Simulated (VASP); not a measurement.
In3Sb2As: single point with PBE

In3Sb2As:

```
In Sb As
1.0
     5.11415    0.00000    0.00000
    -2.55707    4.42898    0.00000
     0.00000    0.00000    6.96631
In Sb As
3 2 1
Cartesian
  0.0000 2.9527 -0.3907
  0.0000 2.9527 2.8667
  0.0000 0.0000 4.2478
  2.5571 1.4763 5.3452
  2.5571 1.4763 1.5043
  0.0000 0.0000 7.3256
```

The cell was generated, and may not be a known phase.

```json
{"Program": "VASP 6.6.1", "Task": "single point", "Functional": "PBE", "Potentials or basis": "VASP PAW PBE potentials, release 64 (In_d, Sb, As)", "Cutoff": "500 eV", "k mesh": "4 × 4 × 2", "Occupations": "gaussian, width 0.2 eV", "Spin": "no spin polarisation"}
```

```
Pressure               : 0.2 GPa
Largest force          : 0.062 eV/Å
Band gap on the k mesh : zero (bands 27 and 28 overlap by 2.13 eV)
```

Forces in eV/Å, atoms in the order of the input:
```
In   0.000  0.000  0.042
In   0.000  0.000 -0.060
In   0.000  0.000 -0.017
Sb   0.000  0.000 -0.035
Sb   0.000  0.000  0.007
As   0.000  0.000  0.062
```

Levels at points of the mesh, in eV from the Fermi level:
```tsv
k point	band 24	band 25	band 26	band 27	band 28	band 29	band 30	band 31
(0.00, 0.00, 0.00)	-1.88	-1.88	-0.74	-0.74	-0.61	0.13	1.07	1.53
(0.50, 0.00, 0.00)	-1.45	-1.40	-1.33	-0.29	1.04	1.46	2.40	2.88
(0.00, 0.00, 0.50)	-1.79	-1.68	-1.68	-1.19	-1.19	-0.45	0.36	0.36
(0.50, 0.00, 0.50)	-2.24	-1.40	-1.04	-0.46	1.31	1.61	1.78	2.56
```

Run time: 83 s on 1 thread of Intel(R) Xeon(R) Processor (Emerald Rapids), on a shared host, peak memory 0.29 GiB.

Caveat: the k points lie up to 0.45 Å⁻¹ apart, too coarse for converged energies and pressures of a metal; spin-orbit coupling is left out, which moves the levels of the heavy elements.
